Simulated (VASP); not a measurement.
# Nb2SiO3 in VASP: a series of runs

Runs on Nb2SiO3. Level: PBE. Tasks: single point.

Program: VASP 6.6.1. These are calculated values, not measurements. Logs are shortened: lines on timing, memory, paths and dates and some standing lists are left out, and cuts for length are marked.

**1. The cell of the first run**

Symmetry: Pc, No. 7, monoclinic system. The conventional cell has a = 5.358 Å, b = 5.335 Å, c = 5.314 Å, α = 90.00°, β = 97.12°, γ = 90.00°. Nb (site symmetry 1) has 4 O at 2.01 to 2.22 Å and 2 Si at 2.65 to 2.71 Å and 2 Nb at 2.79 Å within 2.8 Å. Nb (site symmetry 1) has 5 O at 2.02 to 2.14 Å and 1 Si at 2.79 Å within 2.8 Å. Si (site symmetry 1) has 1 O at 1.82 Å within 2.4 Å. O (site symmetry 1) has 3 Nb at 2.01 to 2.17 Å and 6 O at 2.56 to 2.85 Å and 2 Si at 2.79 to 2.90 Å within 2.9 Å. Within 2.4 Å of O (site symmetry 1) lie 1 Si at 1.82 Å and 2 Nb at 2.03 to 2.11 Å. O (site symmetry 1) has 4 Nb at 2.07 to 2.22 Å and 5 O at 2.56 to 2.89 Å within 2.9 Å.

**2. Single point, PBE**

INCAR

```
SYSTEM = Nb2SiO3
ALGO = Normal
EDIFF = 1E-6
ENCUT = 520
GGA = PE
ISIF = 2
ISMEAR = 0
LASPH = .TRUE.
LCHARG = .TRUE.
LELF = .TRUE.
LREAL = .FALSE.
LVHAR = .TRUE.
LWAVE = .FALSE.
NBANDS = 60
NELM = 80
PREC = Accurate
SIGMA = 0.2
```

KPOINTS

```
k-points
0
G
  4 4 4
  0 0 0
```

POSCAR

```
Nb2SiO3
1.0
    0.6608701019      0.0000000000     -5.2724606431
    0.0000000000     -5.3345928229      0.0000000000
   -5.3582777650      0.0000000000     -0.0026038483
Nb Si O
4 2 6
Direct
    0.2884286950      0.9198878388      0.6650682075
    0.1934394027      0.2898580856      0.2618491254
    0.7884286950      0.0801121612      0.6650682075
    0.6934394027      0.7101419144      0.2618491254
    0.4516395103      0.4513476659      0.7185948942
    0.9516395103      0.5486523341      0.7185948942
    0.1267576380      0.0970065552      0.9359572169
    0.4643416501      0.4579607374      0.0594730903
    0.6267576380      0.9029934448      0.9359572169
    0.9643416501      0.5420392626      0.0594730903
    0.4753931038      0.0074760155      0.3590574657
    0.9753931038      0.9925239845      0.3590574657
```

Potentials or basis: VASP PAW PBE potentials, release 64 (Nb_sv, Si, O).

Started as:

```
$ cat potpaw_PBE.64/Nb_sv/POTCAR potpaw_PBE.64/Si/POTCAR potpaw_PBE.64/O/POTCAR > POTCAR
$ mpirun -np 1 vasp_std > vasp.out
```

OUTCAR:

```text
SYSTEM = Nb2SiO3
   EDIFF = 1E-6
   ENCUT = 520
   GGA = PE
   ISIF = 2
   ISMEAR = 0
   LASPH = .TRUE.
   LREAL = .FALSE.
   NELM = 80
   PREC = Accurate

 ion  position               nearest neighbor table
   1  0.288  0.920  0.665-   7 2.01  11 2.07   9 2.17  12 2.22   5 2.65   6 2.71   3 2.79   3 2.79
                             2 2.92   5 2.97
   2  0.193  0.290  0.262-   7 2.02  10 2.03  12 2.07   8 2.11  11 2.14   5 2.79   1 2.92
   3  0.788  0.080  0.665-   9 2.01  12 2.07   7 2.17  11 2.22   6 2.65   5 2.71   1 2.79   1 2.79
                             4 2.92   6 2.97
   4  0.693  0.710  0.262-   9 2.02   8 2.03  11 2.07  10 2.11  12 2.14   6 2.79   3 2.92
   5  0.452  0.451  0.719-   8 1.82   1 2.65   6 2.71   6 2.71   3 2.71   2 2.79   1 2.97
   6  0.952  0.549  0.719-  10 1.82   3 2.65   5 2.71   5 2.71   1 2.71   4 2.79   3 2.97
   7  0.127  0.097  0.936-   1 2.01   2 2.02   3 2.17
   8  0.464  0.458  0.059-   5 1.82   4 2.03   2 2.11
   9  0.627  0.903  0.936-   3 2.01   4 2.02   1 2.17
  10  0.964  0.542  0.059-   6 1.82   2 2.03   4 2.11
  11  0.475  0.007  0.359-   4 2.07   1 2.07   2 2.14   3 2.22
  12  0.975  0.993  0.359-   2 2.07   3 2.07   4 2.14   1 2.22

  LATTYP: Found a simple monoclinic cell.
 ALAT       =     5.3137172041
 B/A-ratio  =     1.0039286281
 C/A-ratio  =     1.0083860680
 COS(beta)  =    -0.1238883917

  Lattice vectors:

 A1 = (   0.6608701019,   0.0000000000,  -5.2724606431)
 A2 = (   0.0000000000,  -5.3345928229,   0.0000000000)
 A3 = (  -5.3582777650,   0.0000000000,  -0.0026038483)

Analysis of symmetry for initial positions (statically):
=====================================================================
 Subroutine PRICEL returns:
 Original cell was already a primitive cell.

 Routine SETGRP: Setting up the symmetry group for a
 simple monoclinic supercell.

 Subroutine GETGRP returns: Found  2 space group operations
 (whereof  1 operations were pure point group operations)
 out of a pool of  4 trial point group operations.

The static configuration has the point symmetry C_1 .
 The point group associated with its full space group is C_1h.

Analysis of symmetry for dynamics (positions and initial velocities):
=====================================================================
 Subroutine PRICEL returns:
 Original cell was already a primitive cell.

 Routine SETGRP: Setting up the symmetry group for a
 simple monoclinic supercell.

 Subroutine GETGRP returns: Found  2 space group operations
[... 136 lines left out ...]
   NUPDOWN=      -1.0000    fix difference up-down
   EMIN   =  10.00;   EMAX   =-10.00  energy-range for DOS
   EFERMI =   0.00;   METHOD = LEGACY
   ISMEAR =     0;   SIGMA  =   0.20  broadening in eV -4-tet -1-fermi 0-gaus
   EFERMI_NEDOS =   21; number of points for ismear=-14 and -15
   IALGO  =     38    algorithm
   IMIX   =      4    mixing-type and parameters
     AMIX     =   0.40;   BMIX     =  1.00
     AMIX_MAG =   1.60;   BMIX_MAG =  1.00
  volume/ion in A,a.u.               =      12.56        84.76
  Fermi-wavevector in a.u.,A,eV,Ry     =   1.408564  2.661799 26.994660  1.984052
  Thomas-Fermi vector in A             =   2.530709
   LORBIT       =      0    0 simple, 1 ext, 2 COOP (PROOUT), +10 PAW based schemes
   GGA     = PE    functional components
   LHFCALC =     F    Hartree Fock is set to
   AEXX    =    0.0000 exact exchange contribution
   IVDW    =     0    specifies the selected vdW correction
   LEPSILON=     F    determine dielectric tensor
   LRPA    =     F    only Hartree local field effects (RPA)
 non-spin polarized calculation
 Gauss-broadening in eV      SIGMA  =   0.20
  energy-cutoff  :      520.00
  volume of cell :      150.72
 maximum number of plane-waves:      4078
   NGX = 19   NGY = 19   NGZ = 19

 number of electron      96.0000003 magnetization

 Free energy of the ion-electron system (eV)
  ---------------------------------------------------
  ext. energy  EPLUGINS =         0.00000000
  ---------------------------------------------------
  free energy    TOTEN  =      -101.87720234 eV

  energy without entropy =     -101.79730342  energy(sigma->0) =     -101.83725288

 E-fermi :   9.2316     XC(G=0): -11.5996

 val. band max:        9.1991919257   @ k =   0.0000   0.5000   0.2500
 cond. band min:       9.2751662637   @ k =   0.0000   0.2500   0.2500
 fundamental gap:      0.0759743380
 Fermi energy:         9.2316023253

 k-point     1 :       0.0000    0.0000    0.0000
  band No.  band energies     occupation
      1     -47.3178      2.00000
      2     -47.3034      2.00000
      3     -46.5416      2.00000
      4     -46.3948      2.00000
      5     -23.7045      2.00000
      6     -23.5876      2.00000
[... 1501 lines left out ...]
     59      11.9634      0.00000
     60      11.9634      0.00000

 [... further k-points ...]

------------------------ aborting loop because EDIFF is reached ----------------------------------------

  FORCE on cell =-STRESS in cart. coord.  units (eV):
  Direction    XX          YY          ZZ          XY          YZ          ZX
  --------------------------------------------------------------------------------------
  -------------------------------------------------------------------------------------
  Total       -0.0890812     -0.3905719     -0.2593011      0.0000000      0.0000000     -0.0475385
  in kB       -0.9469574     -4.1518843     -2.7564409      0.0000000      0.0000000     -0.5053468
  external PRESSURE =      -2.6184275 kB  Pullay stress =       0.0000000 kB

 VOLUME and BASIS-vectors are now :
 -----------------------------------------------------------------------------
  energy-cutoff  :      520.00
  volume of cell :      150.72
      direct lattice vectors                 reciprocal lattice vectors
     0.660870102  0.000000000 -5.272460643     0.000092162  0.000000000 -0.189653211
     0.000000000 -5.334592823  0.000000000     0.000000000 -0.187455732  0.000000000
    -5.358277765  0.000000000 -0.002603848    -0.186615763  0.000000000 -0.023391124

 POSITION                                       TOTAL-FORCE (eV/Angst)
 -----------------------------------------------------------------------------------
     -3.37301     -4.90723     -1.52246        -0.002788     -0.042660      0.039912
     -1.27522     -1.54627     -1.02058         0.024158      0.005175     -0.012451
     -3.04257     -0.42737     -4.15869        -0.002788      0.042660      0.039912
     -0.94479     -3.78832     -3.65681         0.024158     -0.005175     -0.012451
     -3.55196     -2.40776     -2.38312         0.012018      0.002676      0.005908
     -3.22152     -2.92684     -5.01935         0.012018     -0.002676      0.005908
     -4.93135     -0.51749     -0.67076        -0.004350     -0.008952     -0.010127
     -0.01180     -2.44303     -2.44838        -0.002856     -0.004803      0.010796
     -4.60091     -4.81710     -3.30699        -0.004350      0.008952     -0.010127
      0.31863     -2.89156     -5.08461        -0.002856      0.004803      0.010796
     -1.60976     -0.03988     -2.50743        -0.026182      0.054796     -0.034038
     -1.27932     -5.29471     -5.14366        -0.026182     -0.054796     -0.034038
 -----------------------------------------------------------------------------------
    total drift:                                0.001281     -0.000000     -0.000390

  FREE ENERGIE OF THE ION-ELECTRON SYSTEM (eV)
  ---------------------------------------------------
  free  energy   TOTEN  =      -101.8772023363 eV

  energy  without entropy=     -101.7973034247  energy(sigma->0) =     -101.83725288
```

OSZICAR:

```text
N       E                     dE             d eps       ncg     rms          rms(c)
DAV:   1     0.108317154191E+04    0.10832E+04   -0.52185E+04  3600   0.163E+03
DAV:   2    -0.102418017552E+02   -0.10934E+04   -0.10566E+04  4436   0.613E+02
DAV:   3    -0.111901862575E+03   -0.10166E+03   -0.99614E+02  5552   0.158E+02
DAV:   4    -0.118390155216E+03   -0.64883E+01   -0.64313E+01  6176   0.346E+01
DAV:   5    -0.118691544079E+03   -0.30139E+00   -0.30012E+00  5576   0.726E+00    0.274E+01
DAV:   6    -0.102833604236E+03    0.15858E+02   -0.10507E+02  5144   0.501E+01    0.126E+01
DAV:   7    -0.102112668321E+03    0.72094E+00   -0.15249E+01  5344   0.210E+01    0.613E+00
DAV:   8    -0.101890021944E+03    0.22265E+00   -0.18871E+00  6240   0.990E+00    0.404E+00
DAV:   9    -0.101872836978E+03    0.17185E-01   -0.34944E-01  5480   0.344E+00    0.159E+00
DAV:  10    -0.101875375705E+03   -0.25387E-02   -0.77625E-02  5496   0.165E+00    0.577E-01
DAV:  11    -0.101876681102E+03   -0.13054E-02   -0.11813E-02  4800   0.646E-01    0.250E-01
DAV:  12    -0.101877107447E+03   -0.42634E-03   -0.52175E-03  5536   0.371E-01    0.108E-01
DAV:  13    -0.101877168555E+03   -0.61109E-04   -0.70142E-04  5384   0.153E-01    0.361E-02
DAV:  14    -0.101877197692E+03   -0.29136E-04   -0.10264E-04  4864   0.597E-02    0.115E-02
DAV:  15    -0.101877202080E+03   -0.43885E-05   -0.28345E-05  5016   0.235E-02    0.659E-03
DAV:  16    -0.101877202336E+03   -0.25626E-06   -0.23671E-06  3416   0.984E-03
   1 F= -.10187720E+03 E0= -.10183725E+03  d E =-.798989E-01
```

Wall time 3 min (1 thread of Intel Xeon 6975P-C (Granite Rapids), shared host); peak memory 0.35 GiB.

What came out:

| Property | Result |
| --- | --- |
| Free energy | -101.8772 eV |
| Pressure | -0.3 GPa |
| Largest force | 0.070 eV/Å |
| Band gap on the k mesh | zero (bands 48 and 49 overlap by 0.33 eV) |

Forces on the atoms (eV/Å):
```
Nb  -0.003 -0.043  0.040
Nb   0.024  0.005 -0.012
Nb  -0.003  0.043  0.040
Nb   0.024 -0.005 -0.012
Si   0.012  0.003  0.006
Si   0.012 -0.003  0.006
O   -0.004 -0.009 -0.010
O   -0.003 -0.005  0.011
O   -0.004  0.009 -0.010
O   -0.003  0.005  0.011
O   -0.026  0.055 -0.034
O   -0.026 -0.055 -0.034
```

[end of part 1 of 2]

The gap in the log of VASP goes by the Fermi energy; the results here count the filled bands.